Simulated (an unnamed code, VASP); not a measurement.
Be4Se3: VASP beside the unnamed code

```xyz
7
Lattice="5.2081 0.0000 0.0000 -2.6041 4.5104 0.0000 0.0000 0.0000 4.8586" Properties=species:S:1:pos:R:3 pbc="T T T"
Be    0.0000    3.0069    3.8444
Be    2.6041    1.5035    3.8444
Be    2.6041    1.5035    1.0142
Be    0.0000    3.0069    1.0142
Se    2.6041    0.0000    2.4293
Se   -1.3020    2.2552    2.4293
Se    1.3020    2.2552    2.4293
```

Alike in both runs: task relaxation of cell and atoms; functional PBE; k mesh 4 × 4 × 4; occupations gaussian, width 0.2 eV; no spin polarisation.

|  | VASP | unnamed code |
| --- | --- | --- |
| version | VASP 6.6.1 | unnamed code |
| potentials or method | VASP PAW PBE potentials, release 64 (Be, Se) | scalar-relativistic, plane waves, PAW |
| plane-wave cutoff (eV) | 600 | 420 |
| valence electrons in the cell | 26 | 56 |

The unnamed code gave:

- gap on the k mesh at the Fermi level, each at its own relaxed structure (eV): none
- relaxed volume (Å³/atom): 25.21
- relaxed length of the cell vector where the two differ most in proportion (Å): 6.848

Question: Which values does VASP return?

Answer: gap on the k mesh at the Fermi level, each at its own relaxed structure (eV): none; relaxed volume (Å³/atom): 25.33; relaxed length of the cell vector where the two differ most in proportion (Å): 6.861.

A gap of «none» marks a metal or a gap that the smearing closes. VASP's potentials hold 26 valence electrons a cell and the unnamed code's 56, so a difference there can come from the potentials and not from the codes.

Noted on VASP's run: the volume moved by over 15 %.

Time and hardware:

- unnamed code: 59 s of wall time on 1 thread of an Intel Xeon Platinum 8259CL (Skylake/Cascade Lake), started by `dft run input.yaml --threads 1 --pin off --max-ram 2560MiB --backend cpu --events-out ev --progress --plain --runs-dir out`.

Each run was timed once on a shared host, so it is rough. The unnamed code's time covers its whole relaxation, of 13 steps. The unnamed code was a development build.
